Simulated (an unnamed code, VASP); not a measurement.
**FePt: VASP beside the unnamed code**

```
Fe Pt
1.0
     0.00000    2.66167    2.66167
     2.66167    0.00000    2.66167
     2.66167    2.66167    0.00000
Fe Pt
1 1
Direct
  0.00000 0.00000 0.00000
  0.25000 0.25000 0.25000
```

Alike in both runs: functional PBE; k mesh 18 × 18 × 18; occupations gaussian, width 0.1 eV; no spin polarisation.

The unnamed code relaxed the structure, and its values are those at the end. VASP's run is a single point on that final structure, the one shown.

```csv
,VASP,unnamed code
version,VASP 6.6.1,unnamed code
potentials or method,"VASP PAW PBE potentials, release 64 (Fe, Pt)","scalar-relativistic, plane waves, PAW"
plane-wave cutoff (eV),520,420
valence electrons in the cell,18,34
```

The unnamed code gave:

* gap on the k mesh at the Fermi level (eV): none
* pressure (GPa): 0.0

Question: What did VASP give for the same quantities?

Answer: gap on the k mesh at the Fermi level (eV): none; pressure (GPa): -0.6.

A gap of «none» marks a metal or a gap that the smearing closes. The functional is the same, so the differences come from potentials, cutoffs and numerics. VASP's potentials hold 18 valence electrons a cell and the unnamed code's 34, so a difference there can come from the potentials and not from the codes.

Neither program's run includes spin-orbit coupling.

Run times:

|  | VASP | unnamed code |
| --- | --- | --- |
| wall time | not given | 34 s |
| run on | 1 core | 1 thread |
| processor | AMD EPYC 7R13 | Intel Xeon 6975P-C (Granite Rapids) |
| launch command | `mpirun -np 1 vasp_std > vasp.out` | `dft run input.yaml --threads 1 --pin off --max-ram 2560MiB --backend cpu --events-out ev --progress --plain --runs-dir out` |

Each time is that of a single run on a host shared with other jobs, which can slow it. The unnamed code's time covers its whole relaxation, of 3 steps. The unnamed code was a development build.
